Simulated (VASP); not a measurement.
Wanted: the native input for a VASP 6.6.1 run.

* Task: relaxation of cell and atoms
* Functional: LDA
* Potentials or basis: VASP PAW LDA potentials, release 64 (Pb_d, Se)
* Cutoff: 500 eV
* k mesh: 12 × 12 × 12
* Occupations: gaussian, width 0.1 eV
* Spin: no spin polarisation
* Dipole correction: no
* Further INCAR settings: ALGO = Normal; EDIFF = 1e-07; IBRION = 2; EDIFFG = -0.002; NSW = 100; ISIF = 3

The structure of PbSe lies in POSCAR:

```
PbSe
1.0
    0.0000000000      3.0210732688      3.0210732688
    3.0210732688      0.0000000000      3.0210732688
    3.0210732688      3.0210732688      0.0000000000
Pb Se
1 1
Direct
    0.0000000000      0.0000000000      0.0000000000
    0.5000000000      0.5000000000      0.5000000000
```

These files were run (other wordings do the same):

INCAR

```
SYSTEM = PbSe
PREC = Accurate ; ENCUT = 500
EDIFF = 1E-7 ; ISMEAR = 0
SIGMA = 0.1 ; LREAL = .FALSE.
LASPH = .TRUE. ; NELM = 120
ALGO = Normal ; ISIF = 3
LWAVE = .FALSE. ; LCHARG = .FALSE.
IBRION = 2 ; NSW = 100
EDIFFG = -0.002 ; GGA_COMPAT = .FALSE.
NELMIN = 4
```

KPOINTS

```
regular mesh
0
G
  12 12 12
  0 0 0
```

Potentials or basis: VASP PAW LDA potentials, release 64 (Pb_d, Se).

Run with:

```sh
$ cat potpaw_LDA.64/Pb_d/POTCAR potpaw_LDA.64/Se/POTCAR > POTCAR
$ mpirun -np 1 vasp_std > vasp.out
```

Results of the run:

```
Relaxed volume                        : 27.62 Å³/atom
Relaxed cell                          : a = 4.275 Å, b = 4.275 Å, c = 4.275 Å, α = 60.00°, β = 60.00°, γ = 60.00°
Space group after relaxing (to 0.1 Å) : Fm-3m (No. 225)
Energy gained by relaxing             : 0.0 meV/atom
Ionic steps                           : 3
Pressure after relaxing               : 0.0 GPa
Band gap on the k mesh                : 0.03 eV
```

Caveat: spin-orbit coupling is left out, which moves the levels of the heavy elements.

Run time: 57 s on 1 thread of Intel(R) Xeon(R) Processor (Emerald Rapids), on a shared host, peak memory 0.2 GiB.
